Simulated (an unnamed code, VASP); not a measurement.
GaN: VASP beside the unnamed code

```
Ga N
1.0
     3.18002    0.00000    0.00000
    -1.59001    2.75398    0.00000
     0.00000    0.00000   21.40000
Ga N
1 1
Direct
  0.33333 0.66667 0.64604
  0.00000 0.00000 0.64735
```

Alike in both runs: task single point; functional PBEsol; dispersion D3(BJ); k mesh 12 × 12 × 1; occupations gaussian, width 0.04 eV; no spin polarisation.

|  | VASP | unnamed code |
| --- | --- | --- |
| version | VASP 6.6.1 | unnamed code |
| potentials or method | VASP PAW PBE potentials, release 64 (Ga_d, N), cutoff 520 eV | scalar-relativistic, plane waves, PAW |
| valence electrons in the cell | 18 | 18 |

|  | VASP | unnamed code | unnamed code less VASP |
| --- | --- | --- | --- |
| gap on the k mesh at the Fermi level (eV) | 2.35 | 2.34 | -0.005 |
| least direct gap on the mesh (eV) | 2.59 | 2.58 | -0.012 |
| rms of the force components (eV/Å) | 0.061 | 0.060 | -0.0019 |

VASP's potentials were made for PBE, not for PBEsol, and the unnamed code warns of the same on its side. Atom by atom the forces differ by 0.002 eV/Å (rms over components).

Time and hardware:

|  | VASP | unnamed code |
| --- | --- | --- |
| wall time | not given | 2.3 s |
| run on | 1 core | 2 threads |
| processor | AMD EPYC 9R45 (Zen 5) | Intel Xeon 6975P-C (Granite Rapids) |
| launch command | `mpirun -np 1 vasp_std > vasp.out` | `dft run input.yaml --threads 2 --pin off --max-ram 5120MiB --backend cpu --events-out ev --progress --plain --runs-dir out` |

Each run was timed once on a shared host, so it is rough. A time includes anything else that the run computed. The unnamed code was a development build.
